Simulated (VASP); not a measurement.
# Ga (P-1) in VASP: electric field gradients with PBE

Aim: the electric field gradients of Ga with PBE.

Program: VASP 6.6.1. These are calculated values, not measurements. Logs are shortened: lines on timing, memory, paths and dates and some standing lists are left out, and cuts for length are marked.

## 1. The cell of the first run

The typed cell holds 2 atoms: a = 4.343 Å, b = 4.289 Å, c = 3.170 Å, α = 91.47°, β = 89.31°, γ = 140.74°.

## 2. Electric field gradients, PBE (equal xy, yz and zx shear strains of -2 %)

The input, INCAR:

```
SYSTEM = Ga
  ALGO = Normal
  EDIFF = 1E-8
  ENCUT = 520
  GGA = PE
  ISIF = 2
  ISMEAR = -1
  KPAR = 4
  LASPH = .True.
  LCHARG = .False.
  LEFG = .True.
  LREAL = .False.
  LWAVE = .False.
  NBANDS = 20
  NELM = 80
  PREC = Accurate
  SIGMA = 0.05
```

The input, KPOINTS:

```
k-points
0
Gamma
  15 15 13
  0 0 0
```

The input, POSCAR:

```
Ga
1.0
    1.4906500000     -4.0795000000      0.0261500000
    1.4093500000      4.0505000000     -0.0551500000
   -0.0317000000     -0.0317000000      3.1700000000
Ga
2
Direct
    0.8670000000      0.1330000000      0.2500000000
    0.1330000000      0.8670000000      0.7500000000
```

Potentials or basis: VASP PAW PBE potentials, release 64 (Ga_d).

The run is started by

```
> cat potpaw_PBE.64/Ga_d/POTCAR > POTCAR
> mpirun -np 4 vasp_std > vasp.out
```

OUTCAR:

```text
SYSTEM = Ga
   EDIFF = 1E-8
   ENCUT = 520
   GGA = PE
   ISIF = 2
   ISMEAR = -1
   LASPH = .True.
   LREAL = .False.
   NELM = 80
   PREC = Accurate

 ion  position               nearest neighbor table
   1  0.867  0.133  0.250-   2 2.66   2 2.71   2 2.81   2 2.88   2 2.89   2 2.89
   2  0.133  0.867  0.750-   1 2.66   1 2.71   1 2.81   1 2.88   1 2.89   1 2.89

  LATTYP: Found a triclinic cell.
 ALAT       =     2.9002899855
 B/A-ratio  =     2.0732816395
 C/A-ratio  =     1.0931034483
 COS(alpha) =     0.0009430936
 COS(beta)  =     0.0198960208
 COS(gamma) =     0.7369422000

  Lattice vectors:

 A1 = (   2.9000000000,  -0.0290000000,  -0.0290000000)
 A2 = (   4.3906500000,  -4.1085000000,  -0.0028500000)
 A3 = (   0.0317000000,   0.0317000000,  -3.1700000000)

Analysis of symmetry for initial positions (statically):
=====================================================================
 Subroutine PRICEL returns:
 Original cell was already a primitive cell.

 Routine SETGRP: Setting up the symmetry group for a
 triclinic supercell.

 Subroutine GETGRP returns: Found  2 space group operations
 (whereof  2 operations were pure point group operations)
 out of a pool of  2 trial point group operations.

The static configuration has the point symmetry S_2 .

Analysis of symmetry for dynamics (positions and initial velocities):
=====================================================================
 Subroutine PRICEL returns:
 Original cell was already a primitive cell.

 Routine SETGRP: Setting up the symmetry group for a
 triclinic supercell.

 Subroutine GETGRP returns: Found  2 space group operations
 (whereof  2 operations were pure point group operations)
 out of a pool of  2 trial point group operations.

The dynamic configuration has the point symmetry S_2 .

 Subroutine INISYM returns: Found  2 space group operations
 (whereof  2 operations are pure point group operations),
 and found     1 'primitive' translations

----------------------------------------------------------------------------------------

                                     Primitive cell

  volume of cell :      37.3583

  direct lattice vectors                    reciprocal lattice vectors
     1.490650000 -4.079500000  0.026150000     0.343654575 -0.119542273  0.002241123
     1.409350000  4.050500000 -0.055150000     0.346139950  0.126509894  0.004726498
    -0.031700000 -0.031700000  3.170000000     0.003187082  0.003187082  0.315521155

  length of vectors
     4.343390553  4.289039426  3.170316984     0.363859649  0.368564727  0.315553346

  position of ions in fractional coordinates (direct lattice)
     0.867000000  0.133000000  0.250000000
     0.133000000  0.867000000  0.750000000

  ion indices of the primitive-cell ions
   primitive index   ion index
                 1           1
                 2           2

----------------------------------------------------------------------------------------

 KPOINTS: k-points

Automatic generation of k-mesh.
 Grid dimensions read from file:
 generate k-points for:   15   15   13

 Generating k-lattice:

  Cartesian coordinates                     Fractional coordinates (reciprocal lattice)
     0.022910305 -0.007969485  0.000149408     0.066666667 -0.000000000 -0.000000000
     0.023075997  0.008433993  0.000315100     0.000000000  0.066666667 -0.000000000
     0.000245160  0.000245160  0.024270858     0.000000000  0.000000000  0.076923077

  Length of vectors
     0.024257310  0.024570982  0.024273334

  Shift w.r.t. Gamma in fractional coordinates (k-lattice)
     0.000000000  0.000000000  0.000000000

 Subroutine IBZKPT returns following result:
 ===========================================

 Found   1463 irreducible k-points:

 Following reciprocal coordinates:
            Coordinates               Weight
  0.000000  0.000000  0.000000      1.000000
  0.066667 -0.000000  0.000000      2.000000
  0.133333 -0.000000  0.000000      2.000000
  0.200000 -0.000000  0.000000      2.000000
  0.266667 -0.000000  0.000000      2.000000
  0.333333 -0.000000  0.000000      2.000000
[... 16 lines left out ...]
 -0.066667  0.066667 -0.000000      2.000000
 -0.000000  0.133333  0.000000      2.000000
 [... further k-points ...]
   k-points           NKPTS =   1463   k-points in BZ     NKDIM =   1463   number of bands    NBANDS=     20
   number of dos      NEDOS =    301   number of ions     NIONS =      2
   total plane-waves  NPLWV =  24576
   dimension x,y,z NGX =    32 NGY =   32 NGZ =   24
   dimension x,y,z NGXF=    64 NGYF=   64 NGZF=   48
   ions per type =               2
   NGX,Y,Z   is equivalent  to a cutoff of  12.25, 12.40, 12.59 a.u.
   NGXF,Y,Z  is equivalent  to a cutoff of  24.50, 24.81, 25.17 a.u.
 SYSTEM =  Ga
   PREC   = accura    normal or accurate (medium, high low for compatibility)
   ISTART =      0    job   : 0-new  1-cont  2-samecut
   ICHARG =      2    charge: 1-file 2-atom 10-const
   ISPIN  =      1    spin polarized calculation?
   LNONCOLLINEAR =      F non collinear calculations
   LSORBIT =      F    spin-orbit coupling
   LASPH  =      T    aspherical Exc in radial PAW
   ENCUT  =  520.0 eV  38.22 Ry    6.18 a.u.   8.08  7.97  5.89*2*pi/ulx,y,z
   NELM   =     80;   NELMIN=  2; NELMDL= -5     # of ELM steps
   EDIFF  = 0.1E-07   stopping-criterion for ELM
   LREAL  =      F    real-space projection
   EDIFFG = 0.1E-06   stopping-criterion for IOM
   NSW    =      0    number of steps for IOM
   IBRION =     -1    ionic relax: 0-MD 1-quasi-New 2-CG
   NFREE  =      0    steps in history (QN), initial steepest desc. (CG)
   ISIF   =      2    stress and relaxation
   ISYM   =      2    0-nonsym 1-usesym 2-fastsym
   POTIM  = 0.5000    time-step for ionic-motion
   TEBEG  =    0.0;   TEEND  =   0.0 temperature during run
   PSTRESS=    0.0 pullay stress
   NELECT =      26.0000    total number of electrons
   NUPDOWN=      -1.0000    fix difference up-down
   EMIN   =  10.00;   EMAX   =-10.00  energy-range for DOS
   EFERMI =   0.00;   METHOD = LEGACY
   ISMEAR =    -1;   SIGMA  =   0.05  broadening in eV -4-tet -1-fermi 0-gaus
   EFERMI_NEDOS =   21; number of points for ismear=-14 and -15
   IALGO  =     38    algorithm
   IMIX   =      4    mixing-type and parameters
     AMIX     =   0.40;   BMIX     =  1.00
     AMIX_MAG =   1.60;   BMIX_MAG =  1.00
  volume/ion in A,a.u.               =      18.68       126.05
  Fermi-wavevector in a.u.,A,eV,Ry     =   1.450787  2.741590 28.637321  2.104784
  Thomas-Fermi vector in A             =   2.568359
   LORBIT       =      0    0 simple, 1 ext, 2 COOP (PROOUT), +10 PAW based schemes
   GGA     = PE    functional components
   LHFCALC =     F    Hartree Fock is set to
   AEXX    =    0.0000 exact exchange contribution
   IVDW    =     0    specifies the selected vdW correction
   LEPSILON=     F    determine dielectric tensor
   LRPA    =     F    only Hartree local field effects (RPA)
 non-spin polarized calculation
  energy-cutoff  :      520.00
  volume of cell :       37.36
 maximum number of plane-waves:      1028
   NGX = 17   NGY = 15   NGZ = 11

 number of electron      26.0000002 magnetization

 Free energy of the ion-electron system (eV)
  ---------------------------------------------------
  ext. energy  EPLUGINS =         0.00000000
  ---------------------------------------------------
  free energy    TOTEN  =        -5.76014053 eV

  energy without entropy =       -5.75378842  energy(sigma->0) =       -5.75696447

 E-fermi :   5.6439     XC(G=0): -11.0204

 val. band max:        5.6437056895   @ k =   0.0667  -0.2000   0.1538
 cond. band min:       5.6443171592   @ k =   0.2667   0.1333   0.2308
 fundamental gap:      0.0006114698
 Fermi energy:         5.6438940631

 k-point     1 :       0.0000    0.0000    0.0000
  band No.  band energies     occupation
      1      -9.5454      2.00000
      2      -9.5220      2.00000
      3      -9.4504      2.00000
      4      -9.4363      2.00000
      5      -9.2468      2.00000
      6      -9.2312      2.00000
[... 12 lines left out ...]
     19      16.8797      0.00000
     20      17.4195      0.00000

 k-point     2 :       0.0667   -0.0000    0.0000
  band No.  band energies     occupation
      1      -9.5409      2.00000
      2      -9.5193      2.00000
      3      -9.4495      2.00000
      4      -9.4177      2.00000
      5      -9.2523      2.00000
      6      -9.2366      2.00000
[... 498 lines left out ...]
 k-point    24 :      -0.0000    0.1333    0.0000
  band No.  band energies     occupation
      1      -9.5276      2.00000
      2      -9.5106      2.00000
      3      -9.4360      2.00000
      4      -9.3810      2.00000
      5      -9.2647      2.00000
      6      -9.2527      2.00000
[... 12 lines left out ...]
     19      17.9256      0.00000
     20      19.8723      0.00000

 [... further k-points ...]
[... 5 lines left out ...]
  --------------------------------------------------------------------------------------
  -------------------------------------------------------------------------------------
  Total       -0.0128610      0.5353845      0.6883121      0.0368111      0.1472773     -0.0409958
  in kB       -0.5515665     22.9609424     29.5195252      1.5787106      6.3162583     -1.7581778
  external PRESSURE =      17.3096337 kB  Pullay stress =       0.0000000 kB

 VOLUME and BASIS-vectors are now :
 -----------------------------------------------------------------------------
  energy-cutoff  :      520.00
  volume of cell :       37.36
      direct lattice vectors                 reciprocal lattice vectors
     1.490650000 -4.079500000  0.026150000     0.343654575 -0.119542273  0.002241123
     1.409350000  4.050500000 -0.055150000     0.346139950  0.126509894  0.004726498
    -0.031700000 -0.031700000  3.170000000     0.003187082  0.003187082  0.315521155

 POSITION                                       TOTAL-FORCE (eV/Angst)
 -----------------------------------------------------------------------------------
      1.47191     -3.00613      0.80784        -0.018941      0.197469      0.010812
      1.39639      2.94543      2.33316         0.018941     -0.197469     -0.010812
 -----------------------------------------------------------------------------------
    total drift:                                0.000000      0.000000     -0.000000

  FREE ENERGIE OF THE ION-ELECTRON SYSTEM (eV)
  ---------------------------------------------------
  free  energy   TOTEN  =        -5.7601405322 eV

  energy  without entropy=       -5.7537884173  energy(sigma->0) =       -5.75696447

 Electric field gradients (V/A^2)
---------------------------------------------------------------------
 ion       V_xx      V_yy      V_zz      V_xy      V_xz      V_yz
---------------------------------------------------------------------
   1       7.942   -24.347    16.406    -2.025    -1.772    -4.920
   2       7.942   -24.347    16.406    -2.025    -1.772    -4.920
---------------------------------------------------------------------

 Electric field gradients after diagonalization (V/A^2)
 (convention: |V_zz| > |V_xx| > |V_yy|)
----------------------------------------------------------------------
 ion       V_xx      V_yy      V_zz     asymmetry (V_yy - V_xx)/ V_zz
----------------------------------------------------------------------
   1      17.243     7.840   -25.083       0.375
   2      17.243     7.840   -25.083       0.375
----------------------------------------------------------------------

           NMR quadrupolar parameters

 Cq : quadrupolar parameter    Cq=e*Q*V_zz/h
 eta: asymmetry parameters     (V_yy - V_xx)/ V_zz
 Q  : nuclear electric quadrupole moment in mb (millibarn)
----------------------------------------------------------------------
 ion       Cq(MHz)       eta       Q (mb)
----------------------------------------------------------------------
   1      -0.061       0.375       1.000
   2      -0.061       0.375       1.000
----------------------------------------------------------------------
```

Wall time 7.7 min (4 MPI ranks of Oxide Virtual Turin-like, shared host); peak memory 0.85 GiB.

What came out:

* Free energy: -5.7601 eV
* Pressure: 1.7 GPa
* Largest force: 0.199 eV/Å
* Band gap on the k mesh: zero (bands 13 and 14 overlap by 8.73 eV)
* Largest electric field gradient by atom: Ga -25.1 V/Å²

Forces on the atoms (eV/Å):
```
Ga  -0.019  0.197  0.011
Ga   0.019 -0.197 -0.011
```

Electric field gradients, principal values (V/Å²):
```tsv
atom	least	middle	greatest (by size)
1 Ga	7.840	17.243	-25.083
2 Ga	7.840	17.243	-25.083
```

Caveat: the cell differs from its parent crystal (equal xy, yz and zx shear strains of -2 %); without QUAD_EFG the Cq values of the log hold for a quadrupole moment of 1 mb, not for the nuclei.
